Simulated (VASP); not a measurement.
Input of a VASP 6.6.1 run:

File INCAR:

```
SYSTEM = ZnS
PREC     = Accurate       ! precision mode
ENCUT    = 600            ! plane-wave cutoff, eV
EDIFF    = 1E-6           ! SCF threshold, eV
ISMEAR   = 0              ! smearing method
SIGMA    = 0.02           ! smearing width, eV
LREAL    = Auto         
LASPH    = .TRUE.         ! aspherical terms in the spheres
NELM     = 60             ! most SCF steps
ALGO     = Normal         ! electronic algorithm
ISIF     = 3              ! what is computed and relaxed
LWAVE    = .FALSE.        ! write WAVECAR
LCHARG   = .FALSE.        ! write CHGCAR
GGA      = CA             ! functional
IBRION   = 2              ! ionic algorithm
NSW      = 70             ! ionic steps
EDIFFG   = -0.005         ! ionic threshold
LUSENCCL = .FALSE.
```

The input KPOINTS:

```
regular mesh
0
G
  9 9 2
  0 0 0
```

POSCAR

```
ZnS
1.0
    3.8480667447      0.0000000000      0.0000000000
   -1.9240333724      3.3325235564      0.0000000000
    0.0000000000      0.0000000000     25.1641273726
Zn S
8 8
Direct
    0.3333333333      0.6666666667      0.1251575805
    0.0000000000      0.0000000000      0.0002629988
    0.6666666667      0.3333333333      0.6248324128
    0.6666666667      0.3333333333      0.8751883799
    0.0000000000      0.0000000000      0.7499146680
    0.3333333333      0.6666666667      0.4999181651
    0.0000000000      0.0000000000      0.3749978192
    0.6666666667      0.3333333333      0.2500776406
    0.6666666667      0.3333333333      0.3437595424
    0.6666666667      0.3333333333      0.7185047822
    0.3333333333      0.6666666667      0.2188391397
    0.0000000000      0.0000000000      0.8437460590
    0.6666666667      0.3333333333      0.9690014796
    0.0000000000      0.0000000000      0.0939209455
    0.3333333333      0.6666666667      0.5935995606
    0.0000000000      0.0000000000      0.4686798261
```

Potentials or basis: VASP PAW LDA potentials, release 64 (Zn, S).

Launch:

```sh
$ cat potpaw_LDA.64/Zn/POTCAR potpaw_LDA.64/S/POTCAR > POTCAR
$ mpirun -np 1 vasp_std > vasp.out
```

Task: What does it give for the relaxed cell?

Result: a = 3.748 Å, b = 3.748 Å, c = 24.513 Å, α = 90.00°, β = 90.00°, γ = 120.00°.

Task: What does it give for the band gap on the k mesh?

Result: 2.16 eV.

Task: What does it give for the space group after relaxing (to 0.1 Å)?

Result: P3m1 (No. 156).

Forces in eV/Å, atoms in the order of the input:
```
Zn   0.000  0.000  0.002
Zn   0.000  0.000  0.002
Zn   0.000  0.000  0.000
Zn   0.000  0.000 -0.001
Zn   0.000  0.000 -0.001
Zn   0.000  0.000  0.001
Zn   0.000  0.000  0.001
Zn   0.000  0.000  0.002
S    0.000  0.000  0.000
S    0.000  0.000 -0.003
S    0.000  0.000  0.000
S    0.000  0.000 -0.004
S    0.000  0.000 -0.001
S    0.000  0.000  0.002
S    0.000  0.000 -0.001
S    0.000  0.000  0.000
```

A k mesh can miss the band edges.

Timing: the LDA cell relaxation behind this (16 atoms in its input) took 22 min of wall time on one NVIDIA H100 GPU, with one MPI rank of AMD EPYC 7R13 (Zen 3). The host and GPU were shared with other jobs.
